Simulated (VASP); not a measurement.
Here is a VASP 6.6.1 calculation.

The input INCAR:

```
SYSTEM = Mg
  PREC = Accurate
  ENCUT = 600
  EDIFF = 1E-6
  ISMEAR = 0
  SIGMA = 0.1
  LREAL = .FALSE.
  LASPH = .TRUE.
  NELM = 120
  ALGO = Normal
  ISIF = 2
  LWAVE = .FALSE.
  LCHARG = .FALSE.
  GGA = PS
  NBANDS = 7
  GGA_COMPAT = .FALSE.
```

File KPOINTS:

```
Automatic mesh
0
G
  20 20 20
  0 0 0
```

Contents of POSCAR:

```
Mg
1.0
   -1.6553183450      1.6553183450      1.6553183450
    1.6553183450     -1.6553183450      1.6553183450
    1.6553183450      1.6553183450     -1.6553183450
Mg
1
Direct
    0.0000000000      0.0000000000      0.0000000000
```

Potentials or basis: VASP PAW PBE potentials, release 64 (Mg).

Command:

```bash
$ cat potpaw_PBE.64/Mg/POTCAR > POTCAR
$ mpirun -np 1 vasp_std > vasp.out
```

Question: Estimate the band gap on the k mesh.

Answer: Zero (bands 1 and 2 overlap by 4.92 eV).

Question: Predict the pressure.

Answer: 12.0 GPa.

Caveat: the cell stands under pressure; the PAW data sets were made with another functional, which shifts forces and pressure a little.

The PBEsol single point behind this took 14 s of wall time on one MPI rank of Intel Xeon 8481C. The host was shared with other jobs.
